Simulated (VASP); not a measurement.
Here is a VASP 6.6.1 calculation.

File INCAR:

```
PREC = Accurate
ENCUT = 600
EDIFF = 1E-6
ISMEAR = 0
SIGMA = 0.1
LREAL = F
LASPH = T
NELM = 120
ALGO = Normal
ISIF = 2
LWAVE = F
LCHARG = F
GGA = PS
NBANDS = 21
GGA_COMPAT = F
```

KPOINTS

```
regular mesh
0
Gamma
  14 14 14
```

The input POSCAR:

```
Cr
1.0
    2.9268602757      0.0000000000      0.0000000000
    0.0000000000      2.9268602757      0.0000000000
    0.0000000000      0.0000000000      2.7569456157
Cr
2
Direct
    0.0000000000      0.0000000000      0.0000000000
    0.5000000000      0.5000000000      0.5000000000
```

Potentials or basis: VASP PAW PBE potentials, release 64 (Cr_sv).

Run with:

```sh
$ cat potpaw_PBE.64/Cr_sv/POTCAR > POTCAR
$ mpirun -np 1 vasp_std > vasp.out
```

What does it give for the band gap on the k mesh?

Zero (band 14 reaches 14.58 eV, above the bottom of band 15 at 12.90 eV).

Estimate the pressure.

-16.6 GPa.

Stress tensor (GPa, compression positive):
```
-23.51   0.00   0.00
  0.00 -23.51   0.00
  0.00   0.00  -2.77
```

Caveat: the cell differs from its parent crystal (biaxial strain in the a-b plane: +4.0 %, then relaxed in part); the PAW data sets were made with another functional, which shifts forces and pressure a little; the run has no spin polarisation. Spin polarisation is off, so any magnetic state and its effect on volume and gap are missing.

Timing: the PBEsol single point behind this (2 atoms in its input) needed 50 s on one MPI rank of Intel Xeon 6975P-C (Granite Rapids). The host was shared with other jobs.
